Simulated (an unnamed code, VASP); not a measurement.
**One calculation of BaC3, two programs**

```xyz
8
Lattice="5.5411 0.0000 0.0000 -2.7705 4.7987 0.0000 0.0000 0.0000 6.2697" Properties=species:S:1:pos:R:3 pbc="T T T"
Ba    0.0000    3.1992    1.5674
Ba    2.7705    1.5996    4.7023
C     2.7705    3.9802    1.5674
C    -2.0617    4.3895    4.7023
C     0.7089    0.4093    1.5674
C     0.0000    0.8185    4.7023
C     4.8322    0.4093    1.5674
C     2.0617    4.3895    4.7023
```

Alike in both runs: task relaxation of cell and atoms; functional PBE; k mesh 6 × 6 × 6; occupations gaussian, width 0.02 eV; no spin polarisation.

|  | VASP | unnamed code |
| --- | --- | --- |
| version | VASP 6.6.1 | unnamed code |
| potentials or method | VASP PAW PBE potentials, release 64 (Ba_sv, C) | scalar-relativistic, plane waves, PAW |
| plane-wave cutoff (eV) | 600 | 420 |
| valence electrons in the cell | 44 | 44 |

|  | VASP | unnamed code | unnamed code less VASP |
| --- | --- | --- | --- |
| gap on the k mesh at the Fermi level, each at its own relaxed structure (eV) | 1.20 | 1.25 | +0.048 |
| relaxed volume (Å³/atom) | 21.18 | 21.04 | -0.145 |
| relaxed length of the cell vector where the two differ most in proportion (Å) | 5.570 | 5.539 | -0.0317 |

Spin-orbit coupling is off throughout.

Time and hardware:

- unnamed code: 49 s of wall time on 1 thread of an Arm Neoverse V1, started by `dft run input.yaml --threads 1 --pin off --max-ram 2560MiB --backend cpu --events-out ev --progress --plain --runs-dir out`.

Each run was timed once on a host shared with other jobs, which can slow it. The unnamed code's time covers its whole relaxation, of 6 steps. The unnamed code was a development build. These times show the scale of the cost.
